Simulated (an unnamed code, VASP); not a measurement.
# One calculation of CaF2, two programs

INCAR

```
SYSTEM = CaF2
  PREC = Accurate
  ENCUT = 600
  EDIFF = 1E-6
  ISMEAR = 0
  SIGMA = 0.05
  LREAL = .False.
  LASPH = .True.
  NELM = 120
  ALGO = Normal
  ISIF = 2
  LWAVE = .False.
  LCHARG = .True.
  GGA = PE
  LELF = .True.
  LVHAR = .True.
  NBANDS = 33
  GGA_COMPAT = .False.
```

KPOINTS

```
Automatic mesh
0
Gamma
  6 6 4
  0 0 0
```

Contents of POSCAR:

```
CaF2
1.0
    3.4992026003      0.1373799292      0.0056744653
    0.1615477628      4.2592529079     -0.0578363937
    0.0095789119     -0.0830261262      5.9008610889
Ca F
2 4
Direct
   -0.0001489665      0.1447836732      0.7030636853
    0.0005965093      0.8592829321      0.2033290744
    0.4970059409      0.0837910768      0.9797820289
   -0.0004042032      0.6330941430      0.8493910733
   -0.0004039399      0.3682697117      0.3490150157
    0.5033546593      0.9107784632      0.4814191224
```

Input for the unnamed code:

```yaml
crystal:
  lattice:
    - [3.4992026003, 0.1373799292, 0.0056744653]
    - [0.1615477628, 4.2592529079, -0.0578363937]
    - [0.0095789119, -0.0830261262, 5.9008610889]
  atoms:
    - { symbol: Ca, position: [-0.0001489665, 0.1447836732, 0.7030636853] }
    - { symbol: Ca, position: [0.0005965093, 0.8592829321, 0.2033290744] }
    - { symbol: F, position: [0.4970059409, 0.0837910768, 0.9797820289] }
    - { symbol: F, position: [-0.0004042032, 0.633094143, 0.8493910733] }
    - { symbol: F, position: [-0.0004039399, 0.3682697117, 0.3490150157] }
    - { symbol: F, position: [0.5033546593, 0.9107784632, 0.4814191224] }
basis:
  ecutwfc: 420
kpoints:
  mp_grid: { grid: [6, 6, 4] }
hamiltonian:
  xc: pbe
scf:
  occupations: { method: gaussian, width: 0.05 }
output:
  forces: true
  stress: true
  eigenvalues: true
```

Change from the starting cell: cell sheared at random, sigma 0.03, atoms nudged by 0.01 Å.

Alike in both runs: task single point; functional PBE; k mesh 6 × 6 × 4; occupations gaussian, width 0.05 eV; no spin polarisation.

|  | VASP | unnamed code |
| --- | --- | --- |
| version | VASP 6.6.1 | unnamed code |
| potentials or method | VASP PAW PBE potentials, release 64 (Ca_sv, F), cutoff 600 eV | scalar-relativistic, plane waves, PAW |
| valence electrons in the cell | 48 | 48 |

|  | VASP | unnamed code | unnamed code less VASP |
| --- | --- | --- | --- |
| gap on the k mesh at the Fermi level (eV) | 6.27 | 6.28 | +0.014 |
| least direct gap on the mesh (eV) | 6.45 | 6.46 | +0.014 |
| pressure (GPa) | 0.1 | -0.1 | -0.13 |
| traceless stress, the component that is largest in VASP (GPa) | -2.15 | -2.19 | -0.044 |
| rms of the force components (eV/Å) | 0.116 | 0.114 | -0.0018 |

Atom by atom the forces differ by 0.006 eV/Å (rms over components). The functional is the same, so the differences come from potentials, cutoffs and numerics.

Cost of the runs:

- unnamed code: 15 s of wall time on 1 thread of an Arm Neoverse V2, started by `dft run input.yaml --threads 1 --pin off --max-ram 2560MiB --backend cpu --events-out ev --progress --plain --runs-dir out`.

Each run was timed once on a shared host, so it is rough. A run may also have computed things that aren't shown. The unnamed code was a development build.
